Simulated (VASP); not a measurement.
**MgZr2N4: single point with PBE**

Crystal: MgZr2N4.

```
CELL_PARAMETERS angstrom
3.06751 -4.36059 0.13952
3.06751 4.36059 0.13952
-0.15601 0.00000 3.40172
ATOMIC_POSITIONS crystal
Mg 0.00000 0.00000 0.00000
Zr 0.00000 0.50000 0.50000
Zr 0.50000 0.00000 0.50000
N 0.14381 0.14381 0.50009
N 0.26722 0.73278 0.00000
N 0.85619 0.85619 0.49991
N 0.73278 0.26722 0.00000
```

The cell was generated, and may not be a known phase.

```json
{
  "Program": "VASP 6.6.1",
  "Task": "single point",
  "Functional": "PBE",
  "Potentials or basis": "VASP PAW PBE potentials, release 64 (Mg, Zr_sv, N)",
  "Cutoff": "600 eV",
  "k mesh": "3 × 3 × 5",
  "Occupations": "gaussian, width 0.2 eV",
  "Spin": "no spin polarisation"
}
```

```json
{
  "Pressure": "0.1 GPa",
  "Largest force": "0.036 eV/Å",
  "Band gap on the k mesh": "zero (bands 23 and 24 overlap by 0.11 eV)"
}
```

Forces in eV/Å, atoms in the order of the input:
```
Mg   0.000  0.000  0.000
Zr   0.000  0.000  0.000
Zr   0.000  0.000  0.000
N    0.036  0.000  0.002
N    0.000  0.007  0.000
N   -0.036  0.000 -0.002
N    0.000 -0.007  0.000
```

Stress tensor (GPa, compression positive):
```
 0.09  0.00  0.02
 0.00 -0.14  0.00
 0.02  0.00  0.30
```

Levels at points of the mesh, in eV from the Fermi level:
```
           k point  band 19  band 20  band 21  band 22  band 23  band 24  band 25  band 26  band 27  band 28
(0.00, 0.00, 0.00)    -2.07    -0.84    -0.58    -0.43    -0.35    -0.17     2.81     3.71     3.79     3.83
```

Run time: 98 s on 1 thread of Intel(R) Xeon(R) Processor (Emerald Rapids) (shared host), peak memory 0.26 GiB.

Caveat: the k points lie up to 0.42 Å⁻¹ apart.
